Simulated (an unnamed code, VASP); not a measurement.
## Sb in VASP and in the unnamed code

```xyz
6
Lattice="5.6352 3.2535 1.9311 -5.6352 3.2535 1.9311 0.0000 -6.5070 1.9311" Properties=species:S:1:pos:R:3 pbc="T T T"
Sb    0.9654   -4.1278    3.2452
Sb    3.0921    2.9000    3.2452
Sb   -4.0575    1.2278    3.2452
Sb   -0.9654    4.1278    2.5481
Sb   -3.0921   -2.9000    2.5481
Sb    4.0575   -1.2278    2.5481
```

Alike in both runs: functional PBE; k mesh 6 × 6 × 6; occupations gaussian, width 0.1 eV; no spin polarisation.

The unnamed code relaxed the structure, and its values are those at the end. VASP's run is a single point on that final structure, the one shown.

|  | VASP | unnamed code |
| --- | --- | --- |
| version | VASP 6.6.1 | unnamed code |
| potentials or method | VASP PAW PBE potentials, release 64 (Sb) | scalar-relativistic, plane waves, PAW |
| plane-wave cutoff (eV) | 520 | 420 |
| valence electrons in the cell | 30 | 90 |

```tsv
	VASP	unnamed code	unnamed code less VASP
gap on the k mesh at the Fermi level (eV)	0.39	0.41	+0.022
least direct gap on the mesh (eV)	0.44	0.46	+0.014
pressure (GPa)	0.1	0.0	-0.09
rms of the force components (eV/Å)	0.041	0.019	-0.0216
```

With one functional, cell and mesh, what is left measures potentials, basis and numerics. VASP's potentials hold 30 valence electrons a cell and the unnamed code's 90, so a difference there can come from the potentials and not from the codes.

Spin-orbit coupling is off throughout.

Cost of the runs:

|  | VASP | unnamed code |
| --- | --- | --- |
| wall time | not given | 12 min |
| run on | 1 core | 1 thread |
| processor | Intel Xeon Platinum 8488C (Sapphire Rapids) | Intel Xeon at 2.5 GHz (Skylake/Cascade Lake) |
| launch command | `mpirun -np 1 vasp_std > vasp.out` | `dft run input.yaml --threads 1 --pin off --max-ram 2560MiB --backend cpu --events-out ev --progress --plain --runs-dir out` |

Each time is that of a single run on a host shared with other jobs, which can slow it. The unnamed code's time covers its whole relaxation, of 16 steps. The unnamed code was a development build.
